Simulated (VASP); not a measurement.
# SiC (F-43m) in VASP: single point with LDA

Aim: the single point of SiC with LDA.

All numbers are computed with VASP 6.6.1; they aren't measurements. Logs are shortened: lines on timing, memory, paths and dates and some standing lists are left out, and cuts for length are marked.

## (1) The cell of the first run

The structure is cubic, space group F-43m (No. 216). The conventional cell has a = 4.329 Å, b = 4.329 Å, c = 4.329 Å, α = 90.00°, β = 90.00°, γ = 90.00°. Within 2.5 Å of Si (site symmetry -43m) lie 4 C at 1.87 Å. C (site symmetry -43m) has 4 Si at 1.87 Å within 2.5 Å.

## (2) Single point, LDA

INCAR reads:

```
SYSTEM = SiC
  PREC = Accurate
  ENCUT = 600
  EDIFF = 1E-6
  ISMEAR = 0
  SIGMA = 0.02
  LREAL = .False.
  LASPH = .True.
  NELM = 120
  ALGO = Normal
  ISIF = 2
  LWAVE = .False.
  LCHARG = .True.
  LELF = .True.
  LVHAR = .True.
  NBANDS = 11
  GGA_COMPAT = .False.
```

KPOINTS reads:

```
Automatic mesh
0
Gamma
  10 10 10
  0 0 0
```

POSCAR reads:

```
SiC
1.0
    0.0000000000      2.1644838988      2.1644838988
    2.1644838988      0.0000000000      2.1644838988
    2.1644838988      2.1644838988      0.0000000000
Si C
1 1
Direct
    0.7500000000      0.7500000000      0.7500000000
    0.0000000000      0.0000000000      0.0000000000
```

Potentials or basis: VASP PAW LDA potentials, release 64 (Si, C).

On the command line:

```bash
$ cat potpaw_LDA.64/Si/POTCAR potpaw_LDA.64/C/POTCAR > POTCAR
$ mpirun -np 1 vasp_std > vasp.out
```

OUTCAR:

```text
SYSTEM = SiC
   PREC = Accurate
   ENCUT = 600
   EDIFF = 1E-6
   ISMEAR = 0
   LREAL = .False.
   LASPH = .True.
   NELM = 120
   ISIF = 2

 ion  position               nearest neighbor table
   1  0.750  0.750  0.750-   2 1.87   2 1.87   2 1.87   2 1.87
   2  0.000  0.000  0.000-   1 1.87   1 1.87   1 1.87   1 1.87

  LATTYP: Found a face centered cubic cell.
 ALAT       =     4.3289677976

  Lattice vectors:

 A1 = (   0.0000000000,   2.1644838988,   2.1644838988)
 A2 = (   2.1644838988,   0.0000000000,   2.1644838988)
 A3 = (   2.1644838988,   2.1644838988,   0.0000000000)

Analysis of symmetry for initial positions (statically):
=====================================================================
 Subroutine PRICEL returns:
 Original cell was already a primitive cell.

 Routine SETGRP: Setting up the symmetry group for a
 face centered cubic supercell.

 Subroutine GETGRP returns: Found 24 space group operations
 (whereof 24 operations were pure point group operations)
 out of a pool of 48 trial point group operations.

The static configuration has the point symmetry T_d .

Analysis of symmetry for dynamics (positions and initial velocities):
=====================================================================
 Subroutine PRICEL returns:
 Original cell was already a primitive cell.

 Routine SETGRP: Setting up the symmetry group for a
 face centered cubic supercell.

 Subroutine GETGRP returns: Found 24 space group operations
 (whereof 24 operations were pure point group operations)
 out of a pool of 48 trial point group operations.

The dynamic configuration has the point symmetry T_d .

 Subroutine INISYM returns: Found 24 space group operations
 (whereof 24 operations are pure point group operations),
 and found     1 'primitive' translations

----------------------------------------------------------------------------------------

                                     Primitive cell

  volume of cell :      20.2812

  direct lattice vectors                    reciprocal lattice vectors
     0.000000000  2.164483899  2.164483899    -0.231001949  0.231001949  0.231001949
     2.164483899  0.000000000  2.164483899     0.231001949 -0.231001949  0.231001949
     2.164483899  2.164483899  0.000000000     0.231001949  0.231001949 -0.231001949

  length of vectors
     3.061042485  3.061042485  3.061042485     0.400107113  0.400107113  0.400107113

  position of ions in fractional coordinates (direct lattice)
     0.750000000  0.750000000  0.750000000
     0.000000000  0.000000000  0.000000000

  ion indices of the primitive-cell ions
   primitive index   ion index
                 1           1
                 2           2

----------------------------------------------------------------------------------------

 KPOINTS: Automatic mesh

Automatic generation of k-mesh.
 Grid dimensions read from file:
 generate k-points for:   10   10   10

 Generating k-lattice:

  Cartesian coordinates                     Fractional coordinates (reciprocal lattice)
    -0.023100195  0.023100195  0.023100195     0.100000000  0.000000000  0.000000000
     0.023100195 -0.023100195  0.023100195     0.000000000  0.100000000  0.000000000
     0.023100195  0.023100195 -0.023100195     0.000000000  0.000000000  0.100000000

  Length of vectors
     0.040010711  0.040010711  0.040010711

  Shift w.r.t. Gamma in fractional coordinates (k-lattice)
     0.000000000  0.000000000  0.000000000

 Subroutine IBZKPT returns following result:
 ===========================================

 Found     47 irreducible k-points:

 Following reciprocal coordinates:
            Coordinates               Weight
  0.000000  0.000000  0.000000      1.000000
  0.100000  0.000000  0.000000      8.000000
  0.200000  0.000000  0.000000      8.000000
  0.300000  0.000000  0.000000      8.000000
  0.400000  0.000000  0.000000      8.000000
  0.500000  0.000000  0.000000      4.000000
[... 16 lines left out ...]
  0.300000  0.300000  0.000000      6.000000
  0.400000  0.300000  0.000000     24.000000
 [... further k-points ...]
   k-points           NKPTS =     47   k-points in BZ     NKDIM =     47   number of bands    NBANDS=     11
   number of dos      NEDOS =    301   number of ions     NIONS =      2
   total plane-waves  NPLWV =  13824
   dimension x,y,z NGX =    24 NGY =   24 NGZ =   24
   dimension x,y,z NGXF=    48 NGYF=   48 NGZF=   48
   ions per type =               1   1
   NGX,Y,Z   is equivalent  to a cutoff of  13.03, 13.03, 13.03 a.u.
   NGXF,Y,Z  is equivalent  to a cutoff of  26.07, 26.07, 26.07 a.u.
 SYSTEM =  SiC
   PREC   = accura    normal or accurate (medium, high low for compatibility)
   ISTART =      0    job   : 0-new  1-cont  2-samecut
   ICHARG =      2    charge: 1-file 2-atom 10-const
   ISPIN  =      1    spin polarized calculation?
   LNONCOLLINEAR =      F non collinear calculations
   LSORBIT =      F    spin-orbit coupling
   LASPH  =      T    aspherical Exc in radial PAW
   ENCUT  =  600.0 eV  44.10 Ry    6.64 a.u.   6.11  6.11  6.11*2*pi/ulx,y,z
   NELM   =    120;   NELMIN=  2; NELMDL= -5     # of ELM steps
   EDIFF  = 0.1E-05   stopping-criterion for ELM
   LREAL  =      F    real-space projection
   EDIFFG = 0.1E-04   stopping-criterion for IOM
   NSW    =      0    number of steps for IOM
   IBRION =     -1    ionic relax: 0-MD 1-quasi-New 2-CG
   NFREE  =      0    steps in history (QN), initial steepest desc. (CG)
   ISIF   =      2    stress and relaxation
   ISYM   =      2    0-nonsym 1-usesym 2-fastsym
   POTIM  = 0.5000    time-step for ionic-motion
   TEBEG  =    0.0;   TEEND  =   0.0 temperature during run
   PSTRESS=    0.0 pullay stress
   NELECT =       8.0000    total number of electrons
   NUPDOWN=      -1.0000    fix difference up-down
   EMIN   =  10.00;   EMAX   =-10.00  energy-range for DOS
   EFERMI =   0.00;   METHOD = LEGACY
   ISMEAR =     0;   SIGMA  =   0.02  broadening in eV -4-tet -1-fermi 0-gaus
   EFERMI_NEDOS =   21; number of points for ismear=-14 and -15
   IALGO  =     38    algorithm
   IMIX   =      4    mixing-type and parameters
     AMIX     =   0.40;   BMIX     =  1.00
     AMIX_MAG =   1.60;   BMIX_MAG =  1.00
  volume/ion in A,a.u.               =      10.14        68.43
  Fermi-wavevector in a.u.,A,eV,Ry     =   1.200624  2.268851 19.612781  1.441499
  Thomas-Fermi vector in A             =   2.336455
   LORBIT       =      0    0 simple, 1 ext, 2 COOP (PROOUT), +10 PAW based schemes
   GGA     = CA    functional components
   LHFCALC =     F    Hartree Fock is set to
   AEXX    =    0.0000 exact exchange contribution
   IVDW    =     0    specifies the selected vdW correction
   LEPSILON=     F    determine dielectric tensor
   LRPA    =     F    only Hartree local field effects (RPA)
 non-spin polarized calculation
 Gauss-broadening in eV      SIGMA  =   0.02
  energy-cutoff  :      600.00
  volume of cell :       20.28
 maximum number of plane-waves:       700
   NGX = 13   NGY = 13   NGZ = 13

 number of electron       8.0000000 magnetization

 Free energy of the ion-electron system (eV)
  ---------------------------------------------------
  ext. energy  EPLUGINS =         0.00000000
  ---------------------------------------------------
  free energy    TOTEN  =       -16.64463004 eV

  energy without entropy =      -16.64463004  energy(sigma->0) =      -16.64463004

 E-fermi :   8.3852     XC(G=0): -11.6421

 val. band max:        8.2905543094   @ k =   0.0000   0.0000   0.0000
 cond. band min:       9.5783174696   @ k =   0.5000   0.5000   0.0000
 fundamental gap:      1.2877631602
 Fermi energy:         8.3851644248

 k-point     1 :       0.0000    0.0000    0.0000
  band No.  band energies     occupation
      1      -7.1826      2.00000
      2       8.2906      2.00000
      3       8.2906      2.00000
      4       8.2906      2.00000
      5      14.8188      0.00000
      6      15.6217      0.00000
      7      15.6217      0.00000
      8      15.6217      0.00000
      9      22.8675      0.00000
     10      22.8675      0.00000
     11      24.7746      0.00000

 k-point     2 :       0.1000    0.0000    0.0000
  band No.  band energies     occupation
      1      -6.9835      2.00000
      2       7.2895      2.00000
      3       8.1555      2.00000
      4       8.1555      2.00000
      5      14.9889      0.00000
      6      15.8667      0.00000
      7      15.8667      0.00000
      8      15.9595      0.00000
      9      21.8891      0.00000
     10      21.8891      0.00000
     11      24.5294      0.00000

 k-point     3 :       0.2000    0.0000    0.0000
  band No.  band energies     occupation
      1      -6.3942      2.00000
      2       5.1613      2.00000
      3       7.8462      2.00000
      4       7.8462      2.00000
      5      14.6293      0.00000
      6      16.2223      0.00000
      7      16.2223      0.00000
      8      17.1801      0.00000
      9      21.2112      0.00000
     10      21.2112      0.00000
     11      23.6642      0.00000

 k-point     4 :       0.3000    0.0000    0.0000
  band No.  band energies     occupation
      1      -5.4480      2.00000
      2       2.8194      2.00000
      3       7.5282      2.00000
      4       7.5282      2.00000
      5      14.2173      0.00000
      6      16.0666      0.00000
      7      16.0666      0.00000
      8      18.0920      0.00000
      9      22.0440      0.00000
     10      22.0440      0.00000
     11      23.4252      0.00000
[... 239 lines left out ...]
 k-point    22 :      -0.2000    0.2000    0.0000
  band No.  band energies     occupation
      1      -5.1312      2.00000
      2       3.4983      2.00000
      3       5.0159      2.00000
      4       7.6411      2.00000
      5      14.8545      0.00000
      6      16.4070      0.00000
      7      16.6834      0.00000
      8      17.5029      0.00000
      9      19.8250      0.00000
     10      23.7098      0.00000
     11      27.5526      0.00000

 k-point    23 :       0.3000    0.3000    0.0000
  band No.  band energies     occupation
      1      -4.8613      2.00000
      2       3.9794      2.00000
      3       5.8921      2.00000
      4       5.8921      2.00000
      5      11.4166      0.00000
      6      13.8634      0.00000
      7      19.8658      0.00000
      8      19.8658      0.00000
      9      20.8212      0.00000
     10      25.4664      0.00000
     11      30.0668      0.00000

 k-point    24 :       0.4000    0.3000    0.0000
  band No.  band energies     occupation
      1      -3.9671      2.00000
      2       2.7335      2.00000
      3       5.0849      2.00000
      4       5.6265      2.00000
      5      11.1094      0.00000
      6      13.8760      0.00000
      7      19.9892      0.00000
      8      20.2580      0.00000
      9      22.1107      0.00000
     10      26.4381      0.00000
     11      29.7130      0.00000

 [... further k-points ...]

------------------------ aborting loop because EDIFF is reached ----------------------------------------

  FORCE on cell =-STRESS in cart. coord.  units (eV):
  Direction    XX          YY          ZZ          XY          YZ          ZX
  --------------------------------------------------------------------------------------
  -------------------------------------------------------------------------------------
  Total        0.0330374      0.0330374      0.0330374      0.0000000      0.0000000      0.0000000
  in kB        2.6098951      2.6098951      2.6098951      0.0000000      0.0000000      0.0000000
  external PRESSURE =       2.6098951 kB  Pullay stress =       0.0000000 kB

 VOLUME and BASIS-vectors are now :
 -----------------------------------------------------------------------------
  energy-cutoff  :      600.00
  volume of cell :       20.28
      direct lattice vectors                 reciprocal lattice vectors
     0.000000000  2.164483899  2.164483899    -0.231001949  0.231001949  0.231001949
     2.164483899  0.000000000  2.164483899     0.231001949 -0.231001949  0.231001949
     2.164483899  2.164483899  0.000000000     0.231001949  0.231001949 -0.231001949

 POSITION                                       TOTAL-FORCE (eV/Angst)
 -----------------------------------------------------------------------------------
      3.24673      3.24673      3.24673         0.000000      0.000000      0.000000
      0.00000      0.00000      0.00000        -0.000000     -0.000000     -0.000000
 -----------------------------------------------------------------------------------
    total drift:                                0.000000      0.000000      0.000000

  FREE ENERGIE OF THE ION-ELECTRON SYSTEM (eV)
  ---------------------------------------------------
  free  energy   TOTEN  =       -16.6446300445 eV

  energy  without entropy=      -16.6446300445  energy(sigma->0) =      -16.64463004
```

Wall time 4.4 s (1 thread of Intel Xeon 8481C, shared host); peak memory 0.13 GiB.

Results:

```yaml
Free_energy: -16.6446 eV
Pressure: 0.3 GPa
Band_gap_on_the_k_mesh: 1.29 eV (least direct gap 4.52 eV)
```

A k mesh can miss the band edges.
